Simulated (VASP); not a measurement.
# TiAl (P-6m2) in VASP: further runs

Runs on TiAl. Level: LDA. Tasks: single point.

Program: VASP 6.6.1. These are calculated values, not measurements. Logs are shortened: lines on timing, memory, paths and dates and some standing lists are left out, and cuts for length are marked.

### Step 1. The cell of the first run

Symmetry: P-6m2, No. 187, hexagonal system. The conventional cell has a = 2.774 Å, b = 2.774 Å, c = 4.528 Å, α = 90.00°, β = 90.00°, γ = 120.00°. Within 3.7 Å of Ti (site symmetry -6m2) lie 6 Al at 2.77 Å and 6 Ti at 2.77 Å. Al (site symmetry -6m2) has 6 Ti at 2.77 Å and 6 Al at 2.77 Å within 3.7 Å.

### Step 2. Single point, LDA (15.09 Å³/atom)

INCAR reads:

```
SYSTEM = TiAl
PREC = Accurate
ENCUT = 520
EDIFF = 1E-7
ISMEAR = 0
SIGMA = 0.15
LREAL = .FALSE.
LASPH = .TRUE.
NELM = 80
ALGO = Fast
ISIF = 2
LWAVE = .FALSE.
LCHARG = .FALSE.
NBANDS = 14
```

KPOINTS reads:

```
Automatic mesh
0
G
  21 21 12
  0 0 0
```

POSCAR reads:

```
TiAl
1.0
    2.7740235071      0.0000000000      0.0000000000
   -1.3870117535      2.4023748278      0.0000000000
    0.0000000000      0.0000000000      4.5280453252
Ti Al
1 1
Direct
    0.0000000000      0.0000000000      0.0000000000
    0.3333333333      0.6666666667      0.5000000000
```

Potentials or basis: VASP PAW LDA potentials, release 64 (Ti_sv, Al).

Run with:

```console
> cat potpaw_LDA.64/Ti_sv/POTCAR potpaw_LDA.64/Al/POTCAR > POTCAR
> mpirun -np 1 vasp_std > vasp.out
```

OUTCAR:

```text
SYSTEM = TiAl
   PREC = Accurate
   ENCUT = 520
   EDIFF = 1E-7
   ISMEAR = 0
   LREAL = .FALSE.
   LASPH = .TRUE.
   NELM = 80
   ISIF = 2

 ion  position               nearest neighbor table
   1  0.000  0.000  0.000-   2 2.77   2 2.77   2 2.77   2 2.77   2 2.77   2 2.77
   2  0.333  0.667  0.500-   1 2.77   1 2.77   1 2.77   1 2.77   1 2.77   1 2.77

  LATTYP: Found a hexagonal cell.
 ALAT       =     2.7740235071
 C/A-ratio  =     1.6323024349

  Lattice vectors:

 A1 = (   2.7740235071,   0.0000000000,   0.0000000000)
 A2 = (  -1.3870117535,   2.4023748278,   0.0000000000)
 A3 = (   0.0000000000,   0.0000000000,   4.5280453252)

Analysis of symmetry for initial positions (statically):
=====================================================================
 Subroutine PRICEL returns:
 Original cell was already a primitive cell.

 Routine SETGRP: Setting up the symmetry group for a
 hexagonal supercell.

 Subroutine GETGRP returns: Found 12 space group operations
 (whereof 12 operations were pure point group operations)
 out of a pool of 24 trial point group operations.

The static configuration has the point symmetry D_3h.

Analysis of symmetry for dynamics (positions and initial velocities):
=====================================================================
 Subroutine PRICEL returns:
 Original cell was already a primitive cell.

 Routine SETGRP: Setting up the symmetry group for a
 hexagonal supercell.

 Subroutine GETGRP returns: Found 12 space group operations
 (whereof 12 operations were pure point group operations)
 out of a pool of 24 trial point group operations.

The dynamic configuration has the point symmetry D_3h.

 Subroutine INISYM returns: Found 12 space group operations
 (whereof 12 operations are pure point group operations),
 and found     1 'primitive' translations

----------------------------------------------------------------------------------------

                                     Primitive cell

  volume of cell :      30.1760

  direct lattice vectors                    reciprocal lattice vectors
     2.774023507  0.000000000  0.000000000     0.360487212  0.208127389  0.000000000
    -1.387011753  2.402374828  0.000000000     0.000000000  0.416254778  0.000000000
     0.000000000  0.000000000  4.528045325     0.000000000  0.000000000  0.220845846

  length of vectors
     2.774023507  2.774023507  4.528045325     0.416254778  0.416254778  0.220845846

  position of ions in fractional coordinates (direct lattice)
     0.000000000  0.000000000  0.000000000
     0.333333333  0.666666667  0.500000000

  ion indices of the primitive-cell ions
   primitive index   ion index
                 1           1
                 2           2

----------------------------------------------------------------------------------------
[... 84 lines left out ...]
   EFERMI =   0.00;   METHOD = LEGACY
   ISMEAR =     0;   SIGMA  =   0.15  broadening in eV -4-tet -1-fermi 0-gaus
   EFERMI_NEDOS =   21; number of points for ismear=-14 and -15
   IALGO  =     68    algorithm
   IMIX   =      4    mixing-type and parameters
     AMIX     =   0.40;   BMIX     =  1.00
     AMIX_MAG =   1.60;   BMIX_MAG =  1.00
  volume/ion in A,a.u.               =      15.09       101.82
  Fermi-wavevector in a.u.,A,eV,Ry     =   1.296835  2.450663 22.882017  1.681781
  Thomas-Fermi vector in A             =   2.428266
   LORBIT       =      0    0 simple, 1 ext, 2 COOP (PROOUT), +10 PAW based schemes
   GGA     = CA    functional components
   LHFCALC =     F    Hartree Fock is set to
   AEXX    =    0.0000 exact exchange contribution
   IVDW    =     0    specifies the selected vdW correction
   LEPSILON=     F    determine dielectric tensor
   LRPA    =     F    only Hartree local field effects (RPA)
 non-spin polarized calculation
 RMM-DIIS sequential band-by-band and
 Gauss-broadening in eV      SIGMA  =   0.15
  energy-cutoff  :      520.00
  volume of cell :       30.18
 maximum number of plane-waves:       831
 NGX is ok and might be reduce to    24

 number of electron      14.9999997 magnetization

 Free energy of the ion-electron system (eV)
  ---------------------------------------------------
  ext. energy  EPLUGINS =         0.00000000
  ---------------------------------------------------
  free energy    TOTEN  =       -13.24166538 eV

  energy without entropy =      -13.21384808  energy(sigma->0) =      -13.22775673

 E-fermi :   8.7058     XC(G=0): -11.5828

 val. band max:        8.7051688826   @ k =   0.3333   0.2857   0.1667
 cond. band min:       8.7061976266   @ k =   0.3333   0.2381   0.5000
 fundamental gap:      0.0010287440
 Fermi energy:         8.7057710685

 k-point     1 :       0.0000    0.0000    0.0000
  band No.  band energies     occupation
      1     -46.9241      2.00000
      2     -23.6505      2.00000
      3     -23.0958      2.00000
      4     -23.0958      2.00000
      5      -0.6837      2.00000
      6       6.2950      2.00000
      7       6.8823      2.00000
      8      10.0562      0.00000
      9      10.0562      0.00000
     10      11.7473      0.00000
     11      11.7473      0.00000
     12      13.0613      0.00000
     13      22.2486      0.00000
     14      22.2487      0.00000
[... 377 lines left out ...]
      1     -46.8492      2.00000
      2     -23.5799      2.00000
      3     -23.4994      2.00000
      4     -23.2076      2.00000
      5       0.9594      2.00000
      6       6.9232      2.00000
      7       7.7279      2.00000
      8       8.8807      0.09908
      9      11.1720      0.00000
     10      11.3967      0.00000
     11      12.3449      0.00000
     12      13.3340      0.00000
     13      15.2112      0.00000
     14      17.0773      0.00000

 [... further k-points ...]
[... 5 lines left out ...]
  --------------------------------------------------------------------------------------
  -------------------------------------------------------------------------------------
  Total        0.9389445      0.9389445      1.1109543      0.0000000      0.0000000     -0.0000000
  in kB       49.8527197     49.8527197     58.9854782      0.0000000      0.0000000     -0.0000000
  external PRESSURE =      52.8969725 kB  Pullay stress =       0.0000000 kB

 VOLUME and BASIS-vectors are now :
 -----------------------------------------------------------------------------
  energy-cutoff  :      520.00
  volume of cell :       30.18
      direct lattice vectors                 reciprocal lattice vectors
     2.774023507  0.000000000  0.000000000     0.360487212  0.208127389  0.000000000
    -1.387011753  2.402374828  0.000000000     0.000000000  0.416254778  0.000000000
     0.000000000  0.000000000  4.528045325     0.000000000  0.000000000  0.220845846

 POSITION                                       TOTAL-FORCE (eV/Angst)
 -----------------------------------------------------------------------------------
      0.00000      0.00000      0.00000         0.000000     -0.000000      0.000000
     -0.00000      1.60158      2.26402        -0.000000      0.000000      0.000000
 -----------------------------------------------------------------------------------
    total drift:                                0.000000     -0.000000      0.000000

  FREE ENERGIE OF THE ION-ELECTRON SYSTEM (eV)
  ---------------------------------------------------
  free  energy   TOTEN  =       -13.2416653814 eV

  energy  without entropy=      -13.2138480807  energy(sigma->0) =      -13.22775673
```

OSZICAR:

```text
N       E                     dE             d eps       ncg     rms          rms(c)
DAV:   1     0.101233810708E+03    0.10123E+03   -0.71112E+03  9426   0.109E+03
DAV:   2    -0.886441338991E+01   -0.11010E+03   -0.10571E+03  9744   0.302E+02
DAV:   3    -0.144253932112E+02   -0.55610E+01   -0.54513E+01 13956   0.659E+01
[... 24 lines left out ...]
RMM:  28    -0.132416647538E+02   -0.41591E-06   -0.38798E-06 10601   0.816E-03    0.398E-03
RMM:  29    -0.132416649862E+02   -0.23237E-06   -0.22034E-06 10612   0.627E-03    0.382E-03
RMM:  30    -0.132416651708E+02   -0.18467E-06   -0.19051E-06 10142   0.536E-03    0.340E-03
RMM:  31    -0.132416652869E+02   -0.11607E-06   -0.11609E-06  9794   0.471E-03    0.409E-03
RMM:  32    -0.132416653814E+02   -0.94514E-07   -0.99760E-07  8500   0.377E-03
   1 F= -.13241665E+02 E0= -.13227757E+02  d E =-.278173E-01
```

stdout:

```text
POSCAR found type information on POSCAR TiAl
 POSCAR found :  2 types and       2 ions
 scaLAPACK will be used
 LDA part: xc-table for (Slater(with rela. corr.)+CA(PZ))
[... 21 lines left out ...]
WARNING in EDDRMM: call to ZHEGV failed, returncode =   6  3      7
 num prob RMM:  28    -0.132416647538E+02   -0.41591E-06   -0.38798E-06 10601   0.816E-03    0.398E-03
WARNING in EDDRMM: call to ZHEGV failed, returncode =   6  3     14
 num prob WARNING in EDDRMM: call to ZHEGV failed, returncode =   8  4      9
 num prob WARNING in EDDRMM: call to ZHEGV failed, returncode =   6  3      6
 num prob  num prob RMM:  30    -0.132416651708E+02   -0.18467E-06   -0.19051E-06 10142   0.536E-03    0.340E-03
 num prob  num prob RMM:  31    -0.132416652869E+02   -0.11607E-06   -0.11609E-06  9794   0.471E-03    0.409E-03
 num prob  num prob WARNING in EDDRMM: call to ZHEGV failed, returncode =   6  3     13
 num prob RMM:  32    -0.132416653814E+02   -0.94514E-07   -0.99760E-07  8500   0.377E-03
```

It took 2.1 min on 1 thread of Intel Xeon 6975P-C (Granite Rapids), shared host; peak memory 0.26 GiB.

Results:

| Property | Result |
| --- | --- |
| Free energy | -13.2417 eV |
| Pressure | 5.3 GPa |
| Band gap on the k mesh | zero (an odd number of electrons rules out a gap without spin polarisation) |

Caveat: the cell stands under pressure.

### Step 3. Single point, LDA (16.34 Å³/atom)

This run uses another cell than the first one, of 16.34 Å³/atom.

INCAR: that of step 2 with these lines changed.

```diff
@@ -3,3 +3,3 @@
 ENCUT = 520
-EDIFF = 1E-7
+EDIFF = 1E-6
 ISMEAR = 0
@@ -8,3 +8,3 @@
 LASPH = .TRUE.
-NELM = 80
+NELM = 60
 ALGO = Fast
```

KPOINTS reads:

```
regular mesh
0
G
  21 21 12
  0 0 0
```

POSCAR reads:

```
TiAl
1.0
    2.8490138039      0.0000000000      0.0000000000
   -1.4245069020      2.4673183299      0.0000000000
    0.0000000000      0.0000000000      4.6504521693
Ti Al
1 1
Direct
    0.0000000000      0.0000000000      0.0000000000
    0.3333333333      0.6666666667      0.5000000000
```

Potentials or basis: VASP PAW LDA potentials, release 64 (Ti_sv, Al).

Run with:

```console
> cat potpaw_LDA.64/Ti_sv/POTCAR potpaw_LDA.64/Al/POTCAR > POTCAR
> mpirun -np 1 vasp_std > vasp.out
```

It took 2 min on 1 thread of Intel Xeon 6975P-C (Granite Rapids), shared host; peak memory 0.26 GiB.

Results (log left out):

- Free energy: -13.2463 eV
- Pressure: -4.3 GPa
- Band gap on the k mesh: zero (an odd number of electrons rules out a gap without spin polarisation)

Stress tensor (GPa, compression positive):
```
-4.05  0.00  0.00
 0.00 -4.05  0.00
 0.00  0.00 -4.84
```

Levels at points of the mesh, in eV from the Fermi level:
```tsv
k point	band 3	band 4	band 5	band 6	band 7	band 8	band 9	band 10	band 11	band 12
(0.00, 0.00, 0.00)	-32.06	-32.06	-8.99	-2.31	-1.79	1.26	1.26	2.77	2.77	3.95
(0.00, 0.00, 0.50)	-32.06	-32.06	-8.08	-5.26	-0.47	1.27	1.27	2.69	2.69	6.87
```

Caveat: the cell stands under tension.

### Step 4. Single point, LDA (16.97 Å³/atom)

This run uses another cell than the first one, of 16.97 Å³/atom.

INCAR reads:

```
ALGO     = Fast           # electronic algorithm
EDIFF    = 1E-6           # SCF threshold, eV
ENCUT    = 520            # plane-wave cutoff, eV
ISIF     = 2              # what is computed and relaxed
ISMEAR   = 0              # smearing method
LASPH    = True           # aspherical terms in the spheres
LCHARG   = False          # write CHGCAR
LREAL    = False          # projectors in reciprocal space
LWAVE    = False          # write WAVECAR
NBANDS   = 14             # bands
NELM     = 80             # most SCF steps
PREC     = Accurate       # precision mode
SIGMA    = 0.15           # smearing width, eV
```

KPOINTS reads:

```
k-points
0
Gamma
  21 21 12
```

POSCAR reads:

```
TiAl
1.0
    2.8851007109      0.0000000000      0.0000000000
   -1.4425503555      2.4985705081      0.0000000000
    0.0000000000      0.0000000000      4.7093569155
Ti Al
1 1
Direct
    0.0000000000      0.0000000000      0.0000000000
    0.3333333333      0.6666666667      0.5000000000
```

Run with:

```console
> cat potpaw_LDA.64/Ti_sv/POTCAR potpaw_LDA.64/Al/POTCAR > POTCAR
> mpirun -np 1 vasp_std > vasp.out
```

Run time: 1.9 min. Hardware: 1 thread of Intel Xeon 6975P-C (Granite Rapids), shared host; peak memory 0.27 GiB.

The run converged. Its results:

| Item | Value |
| --- | --- |
| Free energy | -13.1994 eV |
| Pressure | -8.0 GPa |
| Band gap on the k mesh | zero (an odd number of electrons rules out a gap without spin polarisation) |

Stress tensor (GPa, compression positive):
```
-7.54  0.00  0.00
 0.00 -7.54  0.00
 0.00  0.00 -8.91
```

Levels at points of the mesh, in eV from the Fermi level:
| k point | band 5 | band 6 | band 7 | band 8 | band 9 | band 10 |
| --- | --- | --- | --- | --- | --- | --- |
| (0.00, 0.00, 0.00) | -8.80 | -2.27 | -1.76 | 1.21 | 1.21 | 2.64 |
| (0.00, 0.00, 0.50) | -7.93 | -5.17 | -0.44 | 1.23 | 1.23 | 2.57 |

Caveat: the cell stands under tension.

### Step 5. Single point, LDA (17.60 Å³/atom)

This run uses another cell than the first one, of 17.60 Å³/atom.

INCAR: that of step 4 with these lines changed.

```diff
@@ -6,7 +6,9 @@
 LASPH    = True           # aspherical terms in the spheres
-LCHARG   = False          # write CHGCAR
+LCHARG   = True           # write CHGCAR
+LELF     = True           # ELF
 LREAL    = False          # projectors in reciprocal space
+LVHAR    = True         
 LWAVE    = False          # write WAVECAR
 NBANDS   = 14             # bands
-NELM     = 80             # most SCF steps
+NELM     = 100            # most SCF steps
 PREC     = Accurate       # precision mode
```

KPOINTS is that of step 4.

POSCAR reads:

```
TiAl
1.0
    2.9202514666      0.0000000000      0.0000000000
   -1.4601257333      2.5290119555      0.0000000000
    0.0000000000      0.0000000000      4.7667335796
Ti Al
1 1
Direct
    0.0000000000      0.0000000000      0.0000000000
    0.3333333333      0.6666666667      0.5000000000
```

Run with:

```console
> cat potpaw_LDA.64/Ti_sv/POTCAR potpaw_LDA.64/Al/POTCAR > POTCAR
> mpirun -np 1 vasp_std > vasp.out
```

It took 2 min on 1 thread of Intel Xeon 6975P-C (Granite Rapids), shared host; peak memory 0.28 GiB.

Results (log left out):

```
Free energy            : -13.1273 eV
Pressure               : -10.6 GPa
Band gap on the k mesh : zero (an odd number of electrons rules out a gap without spin polarisation)
```

Stress tensor (GPa, compression positive):
```
-10.03   0.00   0.00
  0.00 -10.03   0.00
  0.00   0.00 -11.88
```

Levels at points of the mesh, in eV from the Fermi level:
```csv
k point,band 4,band 5,band 6,band 7,band 8,band 9,band 10,band 11
"(0.00, 0.00, 0.00)",-32.28,-8.63,-2.23,-1.74,1.17,1.17,2.52,2.52
"(0.00, 0.00, 0.50)",-32.28,-7.80,-5.08,-0.42,1.18,1.18,2.46,2.46
```

Caveat: the cell stands under tension.

### Step 6. Single point, LDA (13.83 Å³/atom)

This run uses another cell than the first one, of 13.83 Å³/atom.

INCAR reads:

```
PREC = Accurate
ENCUT = 520
EDIFF = 1E-6
ISMEAR = 0
SIGMA = 0.15
LREAL = False
LASPH = True
NELM = 60
ALGO = Normal
ISIF = 2
LWAVE = False
LCHARG = False
GGA = CA
NBANDS = 14
```

KPOINTS reads:

```
Automatic mesh
0
Gamma
  21 21 12
```

POSCAR reads:

```
TiAl
1.0
    2.6946785905      0.0000000000      0.0000000000
   -1.3473392953      2.3336601144      0.0000000000
    0.0000000000      0.0000000000      4.3985304247
Ti Al
1 1
Direct
    0.0000000000      0.0000000000      0.0000000000
    0.3333333333      0.6666666667      0.5000000000
```

Potentials or basis: VASP PAW LDA potentials, release 64 (Ti_sv, Al).

Run with:

```console
> cat potpaw_LDA.64/Ti_sv/POTCAR potpaw_LDA.64/Al/POTCAR > POTCAR
> mpirun -np 1 vasp_std > vasp.out
```

Run time: 39 s. Hardware: 1 thread of Intel Xeon 6975P-C (Granite Rapids), shared host; peak memory 0.24 GiB.

The run converged. Its results:

| Property | Result |
| --- | --- |
| Free energy | -13.0561 eV |
| Pressure | 19.2 GPa |
| Band gap on the k mesh | zero (an odd number of electrons rules out a gap without spin polarisation) |

Stress tensor (GPa, compression positive):
```
17.88  0.00  0.00
 0.00 17.88  0.00
 0.00  0.00 21.71
```

Levels at points of the mesh, in eV from the Fermi level:
```
           k point  band 4  band 5  band 6  band 7  band 8  band 9  band 10  band 11
(0.00, 0.00, 0.00)  -31.52   -9.85   -2.53   -1.84    1.44    1.44     3.35     3.35
(0.00, 0.00, 0.50)  -31.52   -8.75   -5.63   -0.66    1.45    1.45     3.24     3.24
```

Caveat: the cell stands under pressure.

### Step 7. Overview

```csv
cell,gap on the mesh (eV),pressure (GPa)
"a = 2.774, b = 2.774, c = 4.528 Å, angles 90.0, 90.0, 120.0°, 2 atoms",none,5.3
"a = 2.849, b = 2.849, c = 4.650 Å, angles 90.0, 90.0, 120.0°, 2 atoms",none,-4.3
"a = 2.885, b = 2.885, c = 4.709 Å, angles 90.0, 90.0, 120.0°, 2 atoms",none,-8.0
"a = 2.920, b = 2.920, c = 4.767 Å, angles 90.0, 90.0, 120.0°, 2 atoms",none,-10.6
"a = 2.695, b = 2.695, c = 4.399 Å, angles 90.0, 90.0, 120.0°, 2 atoms",none,19.2
```

Alike in all rows: task single point; level LDA; potentials or basis VASP PAW LDA potentials, release 64 (Ti_sv, Al); no spin polarisation; k mesh 21 × 21 × 12; cutoff (eV) 520; smearing gaussian 0.15 eV.

Caveats: the cell stands under tension (at least some runs); the cell stands under pressure (at least some runs).

Total energies depend on the potentials used, so only differences within one code and one set of settings carry meaning.
